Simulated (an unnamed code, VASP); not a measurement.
# Two plane-wave programs on CdS

```
CELL_PARAMETERS angstrom
4.40901 0.00000 0.00000
-2.20450 3.81831 0.00000
0.00000 0.00000 5.75104
ATOMIC_POSITIONS crystal
Cd 0.33333 0.66667 0.00000
Cd 0.66667 0.33333 0.50000
S 0.33333 0.66667 0.50000
S 0.66667 0.33333 0.00000
```

Alike in both runs: functional r2SCAN; k mesh 12 × 12 × 6; occupations gaussian, width 0.02 eV; no spin polarisation.

The unnamed code relaxed the structure, and its values are those at the end. VASP's run is a single point on that final structure, the one shown.

|  | VASP | unnamed code |
| --- | --- | --- |
| version | VASP 6.6.1 | unnamed code |
| potentials or method | VASP PAW PBE potentials, release 64 (Cd, S) | scalar-relativistic, plane waves, PAW |
| plane-wave cutoff (eV) | 520 | 600 |
| valence electrons in the cell | 36 | 52 |

The unnamed code gave:

- gap on the k mesh at the Fermi level (eV): 1.47
- least direct gap on the mesh (eV): 1.74
- pressure (GPa): 0.0

Q: Which values does VASP return?

A: gap on the k mesh at the Fermi level (eV): 1.46; least direct gap on the mesh (eV): 1.73; pressure (GPa): 0.3.

VASP's potentials were made for PBE, not for r2SCAN. The functional is the same, so the differences come from potentials, cutoffs and numerics. VASP's potentials hold 36 valence electrons a cell and the unnamed code's 52, so a difference there can come from the potentials and not from the codes.

Run times:

- unnamed code: 42 s of wall time on 4 threads of an Intel Xeon 6975P-C (Granite Rapids), started by `dft run input.yaml --threads 4 --pin off --max-ram 10240MiB --backend cpu --events-out ev --progress --plain --runs-dir out`.

Each time is that of a single run on a host shared with other jobs, which can slow it. The unnamed code's time covers its whole relaxation, of 10 steps. The unnamed code was a development build.
